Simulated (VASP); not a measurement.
# Ta2N3 (Pnma) in VASP: single point with PBEsol

Aim: the single point of Ta2N3 with PBEsol.

All numbers are computed with VASP 6.6.1; they aren't measurements. Logs are shortened: lines on timing, memory, paths and dates and some standing lists are left out, and cuts for length are marked.

### Step 1. The cell of the first run

The structure is orthorhombic, space group Pnma (No. 62). The conventional cell has a = 8.375 Å, b = 3.055 Å, c = 8.439 Å, α = 90.00°, β = 90.00°, γ = 90.00°. Within 2.8 Å of Ta (site symmetry m) lie 7 N at 2.14 to 2.27 Å. Within 2.9 Å of Ta (site symmetry m) lie 8 N at 2.21 to 2.73 Å. N (site symmetry m) has 5 Ta at 2.20 to 2.25 Å and 11 N at 2.74 to 3.09 Å within 3.1 Å. Within 2.9 Å of N (site symmetry m) lie 5 Ta at 2.14 to 2.27 Å and 6 N at 2.45 to 2.86 Å. N (site symmetry m) has 5 Ta at 2.19 to 2.73 Å and 10 N at 2.45 to 3.06 Å within 3.1 Å.

### Step 2. Single point, PBEsol (10.79 Å³/atom)

File INCAR:

```
SYSTEM = Ta2N3
  PREC = Accurate
  ENCUT = 520
  EDIFF = 1E-6
  ISMEAR = 0
  SIGMA = 0.1
  LREAL = Auto
  LASPH = .TRUE.
  NELM = 100
  ALGO = Fast
  ISIF = 2
  LWAVE = .FALSE.
  LCHARG = .FALSE.
  GGA = PS
  NBANDS = 90
  KPAR = 4
```

File KPOINTS:

```
Automatic mesh
0
G
  6 12 6
  0 0 0
```

File POSCAR:

```
Ta2N3
1.0
    8.3748116423      0.0000000000      0.0000000000
    0.0000000000      3.0546565635      0.0000000000
    0.0000000000      0.0000000000      8.4385859117
Ta N
8 12
Direct
    0.0211648518      0.2500000000      0.6872986923
    0.9788351482      0.7500000000      0.3127013077
    0.4788351482      0.7500000000      0.1872986923
    0.5211648518      0.2500000000      0.8127013077
    0.1933197118      0.2500000000      0.0062297193
    0.8066802882      0.7500000000      0.9937702807
    0.3066802882      0.7500000000      0.5062297193
    0.6933197118      0.2500000000      0.4937702807
    0.4529984852      0.2500000000      0.3737153873
    0.5470015148      0.7500000000      0.6262846127
    0.0470015148      0.7500000000      0.8737153873
    0.9529984852      0.2500000000      0.1262846127
    0.1203661639      0.2500000000      0.4529725812
    0.8796338361      0.7500000000      0.5470274188
    0.3796338361      0.7500000000      0.9529725812
    0.6203661639      0.2500000000      0.0470274188
    0.2822060486      0.2500000000      0.6944582384
    0.7177939514      0.7500000000      0.3055417616
    0.2177939514      0.7500000000      0.1944582384
    0.7822060486      0.2500000000      0.8055417616
```

Potentials or basis: VASP PAW PBE potentials, release 64 (Ta_pv, N).

Started as:

```bash
$ cat potpaw_PBE.64/Ta_pv/POTCAR potpaw_PBE.64/N/POTCAR > POTCAR
$ mpirun -np 4 vasp_std > vasp.out
```

OUTCAR:

```text
SYSTEM = Ta2N3
   PREC = Accurate
   ENCUT = 520
   EDIFF = 1E-6
   ISMEAR = 0
   LREAL = Auto
   LASPH = .TRUE.
   NELM = 100
   ISIF = 2
   GGA = PS

 ion  position               nearest neighbor table
   1  0.021  0.250  0.687-  13 2.14  17 2.19  11 2.20  11 2.20  20 2.24  14 2.27  14 2.27   5 3.05
                             8 3.19   7 3.22   7 3.22   6 3.50   6 3.50   2 3.53   2 3.53
   2  0.979  0.750  0.313-  14 2.14  18 2.19  12 2.20  12 2.20  19 2.24  13 2.27  13 2.27   6 3.05
                             7 3.19   8 3.22   8 3.22   5 3.50   5 3.50   1 3.53   1 3.53
   3  0.479  0.750  0.187-  15 2.14  19 2.19   9 2.20   9 2.20  18 2.24  16 2.27  16 2.27   7 3.05
                             6 3.19   5 3.22   5 3.22   8 3.50   8 3.50   4 3.53   4 3.53
   4  0.521  0.250  0.813-  16 2.14  20 2.19  10 2.20  10 2.20  17 2.24  15 2.27  15 2.27   8 3.05
                             5 3.19   6 3.22   6 3.22   7 3.50   7 3.50   3 3.53   3 3.53
   5  0.193  0.250  0.006-  19 2.21  19 2.21  15 2.23  15 2.23  12 2.25  11 2.25  11 2.25   1 3.05
                             4 3.19   3 3.22   3 3.22   2 3.50   2 3.50   6 3.58   6 3.58
   6  0.807  0.750  0.994-  20 2.21  20 2.21  16 2.23  16 2.23  11 2.25  12 2.25  12 2.25   2 3.05
                             3 3.19   4 3.22   4 3.22   1 3.50   1 3.50   5 3.58   5 3.58
   7  0.307  0.750  0.506-  17 2.21  17 2.21  13 2.23  13 2.23  10 2.25   9 2.25   9 2.25   3 3.05
                             2 3.19   1 3.22   1 3.22   4 3.50   4 3.50   8 3.58   8 3.58
   8  0.693  0.250  0.494-  18 2.21  18 2.21  14 2.23  14 2.23   9 2.25  10 2.25  10 2.25   4 3.05
                             1 3.19   2 3.22   2 3.22   3 3.50   3 3.50   7 3.58   7 3.58
   9  0.453  0.250  0.374-   3 2.20   3 2.20   8 2.25   7 2.25   7 2.25
  10  0.547  0.750  0.626-   4 2.20   4 2.20   7 2.25   8 2.25   8 2.25
  11  0.047  0.750  0.874-   1 2.20   1 2.20   6 2.25   5 2.25   5 2.25
  12  0.953  0.250  0.126-   2 2.20   2 2.20   5 2.25   6 2.25   6 2.25
  13  0.120  0.250  0.453-   1 2.14   7 2.23   7 2.23   2 2.27   2 2.27
  14  0.880  0.750  0.547-   2 2.14   8 2.23   8 2.23   1 2.27   1 2.27
  15  0.380  0.750  0.953-   3 2.14   5 2.23   5 2.23   4 2.27   4 2.27
  16  0.620  0.250  0.047-   4 2.14   6 2.23   6 2.23   3 2.27   3 2.27
  17  0.282  0.250  0.694-   1 2.19   7 2.21   7 2.21   4 2.24
  18  0.718  0.750  0.306-   2 2.19   8 2.21   8 2.21   3 2.24
  19  0.218  0.750  0.194-   3 2.19   5 2.21   5 2.21   2 2.24
  20  0.782  0.250  0.806-   4 2.19   6 2.21   6 2.21   1 2.24

  LATTYP: Found a simple orthorhombic cell.
 ALAT       =     3.0546565635
 B/A-ratio  =     2.7416540839
 C/A-ratio  =     2.7625318055

  Lattice vectors:

 A1 = (   0.0000000000,  -3.0546565635,   0.0000000000)
 A2 = (   8.3748116423,   0.0000000000,   0.0000000000)
 A3 = (   0.0000000000,   0.0000000000,   8.4385859117)

Analysis of symmetry for initial positions (statically):
=====================================================================
 Subroutine PRICEL returns:
 Original cell was already a primitive cell.

 Routine SETGRP: Setting up the symmetry group for a
 simple orthorhombic supercell.

 Subroutine GETGRP returns: Found  8 space group operations
[... 175 lines left out ...]
     AMIX_MAG =   1.60;   BMIX_MAG =  1.00
  volume/ion in A,a.u.               =      10.79        72.84
  Fermi-wavevector in a.u.,A,eV,Ry     =   1.443532  2.727880 28.351605  2.083784
  Thomas-Fermi vector in A             =   2.561929
   LORBIT       =      0    0 simple, 1 ext, 2 COOP (PROOUT), +10 PAW based schemes
   GGA     = PS    functional components
   LHFCALC =     F    Hartree Fock is set to
   AEXX    =    0.0000 exact exchange contribution
   IVDW    =     0    specifies the selected vdW correction
   LEPSILON=     F    determine dielectric tensor
   LRPA    =     F    only Hartree local field effects (RPA)
 non-spin polarized calculation
 RMM-DIIS sequential band-by-band and
 Gauss-broadening in eV      SIGMA  =   0.10
  energy-cutoff  :      520.00
  volume of cell :      215.88
 maximum number of plane-waves:      5852
 NGX is ok and might be reduce to    64

 number of electron     147.9999988 magnetization

 Free energy of the ion-electron system (eV)
  ---------------------------------------------------
  ext. energy  EPLUGINS =         0.00000000
  ---------------------------------------------------
  free energy    TOTEN  =      -226.08770941 eV

  energy without entropy =     -226.04595792  energy(sigma->0) =     -226.06683367

 E-fermi :   6.9237     XC(G=0): -12.9507

 val. band max:        6.9228387334   @ k =   0.3333   0.0833   0.1667
 cond. band min:       6.9271134485   @ k =   0.5000   0.2500   0.5000
 fundamental gap:      0.0042747151
 Fermi energy:         6.9236861120

 k-point     1 :       0.0000    0.0000    0.0000
  band No.  band energies     occupation
      1     -28.9841      2.00000
      2     -28.8950      2.00000
      3     -28.8883      2.00000
      4     -28.8710      2.00000
      5     -28.8697      2.00000
      6     -28.8408      2.00000
[... 2125 lines left out ...]
     85      10.4293      0.00000
     86      10.4464      0.00000

 [... further k-points ...]

 [bands above 86 left out]

------------------------ aborting loop because EDIFF is reached ----------------------------------------

  FORCE on cell =-STRESS in cart. coord.  units (eV):
  Direction    XX          YY          ZZ          XY          YZ          ZX
  --------------------------------------------------------------------------------------
  -------------------------------------------------------------------------------------
  Total      -35.2889355    -35.3124300    -35.2334451     -0.0000000      0.0000000      0.0000000
  in kB     -261.9039370   -262.0783061   -261.4921037     -0.0000000      0.0000000      0.0000000
  external PRESSURE =    -261.8247823 kB  Pullay stress =       0.0000000 kB

 VOLUME and BASIS-vectors are now :
 -----------------------------------------------------------------------------
  energy-cutoff  :      520.00
  volume of cell :      215.88
      direct lattice vectors                 reciprocal lattice vectors
     8.374811642  0.000000000  0.000000000     0.119405671  0.000000000  0.000000000
     0.000000000  3.054656564  0.000000000     0.000000000  0.327369044  0.000000000
     0.000000000  0.000000000  8.438585912     0.000000000  0.000000000  0.118503267

 POSITION                                       TOTAL-FORCE (eV/Angst)
 -----------------------------------------------------------------------------------
      0.17725      0.76366      5.79983         0.002929      0.000000      0.019276
      8.19756      2.29099      2.63876        -0.002929     -0.000000     -0.019276
      4.01015      2.29099      1.58054        -0.002929      0.000000      0.019276
      4.36466      0.76366      6.85805         0.002929     -0.000000     -0.019276
      1.61902      0.76366      0.05257         0.008936     -0.000000     -0.013471
      6.75580      2.29099      8.38602        -0.008936     -0.000000      0.013471
[... 12 lines left out ...]
      1.82398      2.29099      1.64095        -0.008116      0.000000      0.011537
      6.55083      0.76366      6.79763         0.008116      0.000000     -0.011537
 -----------------------------------------------------------------------------------
    total drift:                               -0.000000      0.000000      0.000000

  FREE ENERGIE OF THE ION-ELECTRON SYSTEM (eV)
  ---------------------------------------------------
  free  energy   TOTEN  =      -226.0877094140 eV

  energy  without entropy=     -226.0459579220  energy(sigma->0) =     -226.06683367
```

OSZICAR:

```text
N       E                     dE             d eps       ncg     rms          rms(c)
DAV:   1     0.146131690174E+04    0.14613E+04   -0.80631E+04 20160   0.172E+03
DAV:   2    -0.124424904803E+03   -0.15857E+04   -0.15279E+04 22878   0.504E+02
DAV:   3    -0.261494251670E+03   -0.13707E+03   -0.13487E+03 23572   0.136E+02
DAV:   4    -0.265196576893E+03   -0.37023E+01   -0.36698E+01 24192   0.225E+01
DAV:   5    -0.265301953788E+03   -0.10538E+00   -0.10519E+00 24704   0.331E+00    0.681E+01
RMM:   6    -0.226238857560E+03    0.39063E+02   -0.22676E+02 29205   0.367E+01    0.288E+01
RMM:   7    -0.225925445642E+03    0.31341E+00   -0.20647E+01 25002   0.139E+01    0.145E+01
RMM:   8    -0.225993797876E+03   -0.68352E-01   -0.49366E+00 26597   0.594E+00    0.120E+00
RMM:   9    -0.226091611682E+03   -0.97814E-01   -0.13888E+00 29008   0.272E+00    0.760E-01
RMM:  10    -0.226086636469E+03    0.49752E-02   -0.14490E-01 28105   0.114E+00    0.379E-01
RMM:  11    -0.226087026084E+03   -0.38962E-03   -0.31656E-02 26233   0.542E-01    0.154E-01
RMM:  12    -0.226087709319E+03   -0.68323E-03   -0.11725E-02 28974   0.278E-01    0.111E-01
RMM:  13    -0.226087683113E+03    0.26206E-04   -0.20935E-03 27894   0.129E-01    0.440E-02
RMM:  14    -0.226087691788E+03   -0.86743E-05   -0.76495E-04 27734   0.685E-02    0.210E-02
RMM:  15    -0.226087702278E+03   -0.10490E-04   -0.15531E-04 25802   0.334E-02    0.592E-03
RMM:  16    -0.226087708236E+03   -0.59583E-05   -0.62513E-05 26293   0.150E-02    0.410E-03
RMM:  17    -0.226087708955E+03   -0.71915E-06   -0.12775E-05 18602   0.620E-03    0.154E-03
RMM:  18    -0.226087709414E+03   -0.45853E-06   -0.51262E-06 16451   0.335E-03
   1 F= -.22608771E+03 E0= -.22606683E+03  d E =-.417515E-01
```

Wall time 45 min (4 MPI ranks of Oxide Virtual Turin-like, shared host); peak memory 1.2 GiB.

Results:

| Property | Result |
| --- | --- |
| Free energy | -226.0877 eV |
| Pressure | -26.2 GPa |
| Largest force | 0.019 eV/Å |
| Band gap on the k mesh | zero (bands 74 and 75 overlap by 1.05 eV) |

Forces on the atoms (eV/Å):
```
Ta   0.003  0.000  0.019
Ta  -0.003  0.000 -0.019
Ta  -0.003  0.000  0.019
Ta   0.003  0.000 -0.019
Ta   0.009  0.000 -0.013
Ta  -0.009  0.000  0.013
Ta  -0.009  0.000 -0.013
Ta   0.009  0.000  0.013
N    0.003  0.000  0.010
N   -0.003  0.000 -0.010
N   -0.003  0.000  0.010
N    0.003  0.000 -0.010
N   -0.003  0.000 -0.013
N    0.003  0.000  0.013
N    0.003  0.000 -0.013
N   -0.003  0.000  0.013
N    0.008  0.000  0.012
N   -0.008  0.000 -0.012
N   -0.008  0.000  0.012
N    0.008  0.000 -0.012
```

Caveat: the cell stands under tension; the PAW data sets were made with another functional, which shifts forces and pressure a little; spin-orbit coupling is left out, which moves the levels of the heavy elements.
